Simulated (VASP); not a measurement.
CO: relaxation of cell and atoms with PBE

Crystal: CO.

```
C O
1.0
     2.49787    0.00000    0.00000
     0.00000    2.49787    0.00000
     0.00000    0.00000    2.49787
C O
1 1
Direct
  0.00000 0.00000 0.00000
  0.50000 0.50000 0.50000
```

| Property | Result |
| --- | --- |
| Program | VASP 6.6.1 |
| Task | relaxation of cell and atoms |
| Functional | PBE |
| Potentials or basis | VASP PAW PBE potentials, release 64 (C, O) |
| Cutoff | 600 eV |
| k mesh | 22 × 22 × 22 |
| Occupations | gaussian, width 0.1 eV |
| Spin | no spin polarisation |
| Dipole correction | no |
| Further INCAR settings | ALGO = Normal; EDIFF = 1e-07; IBRION = 2; EDIFFG = -0.01; NSW = 100; ISIF = 3 |

```
Relaxed volume                        : 7.75 Å³/atom
Relaxed cell                          : a = 2.493 Å, b = 2.493 Å, c = 2.493 Å, α = 90.00°, β = 90.00°, γ = 90.00°
Space group after relaxing (to 0.1 Å) : Pm-3m (No. 221)
Energy gained by relaxing             : 0.1 meV/atom
Ionic steps                           : 2
Pressure after relaxing               : 0.0 GPa
Band gap on the k mesh                : zero (bands 5 and 6 overlap by 1.99 eV)
```

The path:
```tsv
step	energy change (eV)	largest force (eV/Å)	pressure (GPa)	volume (Å³)
1	0.0000	0.0000	-0.76	15.59
2	-0.0002	0.0000	0.02	15.50
```

Final structure:
```cif
data_structure
_symmetry_space_group_name_H-M 'P 1'
_symmetry_Int_Tables_number 1
_cell_length_a 2.4934
_cell_length_b 2.4934
_cell_length_c 2.4934
_cell_angle_alpha 90.000
_cell_angle_beta 90.000
_cell_angle_gamma 90.000
_cell_volume 15.50
loop_
_atom_site_label
_atom_site_type_symbol
_atom_site_fract_x
_atom_site_fract_y
_atom_site_fract_z
_atom_site_occupancy
C1 C 0.00000 0.00000 0.00000 1
O1 O 0.50000 0.50000 0.50000 1
```

Levels at points of the mesh, in eV from the Fermi level:
| k point | band 3 | band 4 | band 5 | band 6 | band 7 | band 8 |
| --- | --- | --- | --- | --- | --- | --- |
| (0.00, 0.00, 0.00) | -2.61 | -2.61 | -2.61 | 5.10 | 5.10 | 5.10 |
| (0.50, 0.00, 0.00) | -0.87 | -0.87 | -0.56 | 0.64 | 3.09 | 3.09 |
| (0.50, 0.50, 0.00) | -7.31 | -7.31 | -0.37 | 3.86 | 3.86 | 3.96 |
| (0.50, 0.50, 0.50) | -3.86 | -3.86 | -3.86 | -1.65 | -1.65 | -1.65 |

Wall time 90 s on 1 thread of Oxide Virtual Turin-like Processor, with other jobs on the host, peak memory 0.14 GiB.
